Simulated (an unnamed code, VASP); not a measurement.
**AgBi2: VASP beside the unnamed code**

```
Ag Bi
1.0
     0.00000    3.55238    3.55238
     3.55238    0.00000    3.55238
     3.55238    3.55238    0.00000
Ag Bi
1 2
Direct
  0.00000 0.00000 0.00000
  0.25000 0.25000 0.25000
  0.75000 0.75000 0.75000
```

Alike in both runs: task relaxation of cell and atoms; functional PBE; k mesh 12 × 12 × 12; occupations gaussian, width 0.1 eV; no spin polarisation.

```csv
,VASP,unnamed code
version,VASP 6.6.1,unnamed code
potentials or method,"VASP PAW PBE potentials, release 64 (Ag, Bi_d)","scalar-relativistic, plane waves, PAW"
plane-wave cutoff (eV),600,420
valence electrons in the cell,41,49
```

```csv
,VASP,unnamed code,unnamed code less VASP
"gap on the k mesh at the Fermi level, each at its own relaxed structure (eV)",none,none,-
relaxed volume (Å³/atom),29.71,29.72,+0.016
relaxed length of the cell vector where the two differ most in proportion (Å),5.014,5.015,+0.0009
```

A gap of «none» marks a metal or a gap that the smearing closes. VASP's potentials hold 41 valence electrons a cell and the unnamed code's 49, so a difference there can come from the potentials and not from the codes.

Neither program's run includes spin-orbit coupling.

How long it took:

- unnamed code: 58 s of wall time on 1 thread of an Arm Neoverse V1, started by `dft run input.yaml --threads 1 --pin off --max-ram 2560MiB --backend cpu --events-out ev --progress --plain --runs-dir out`.

Each run was timed once on a shared host, so it is rough. The unnamed code's time covers its whole relaxation, of 4 steps. The unnamed code was a development build.
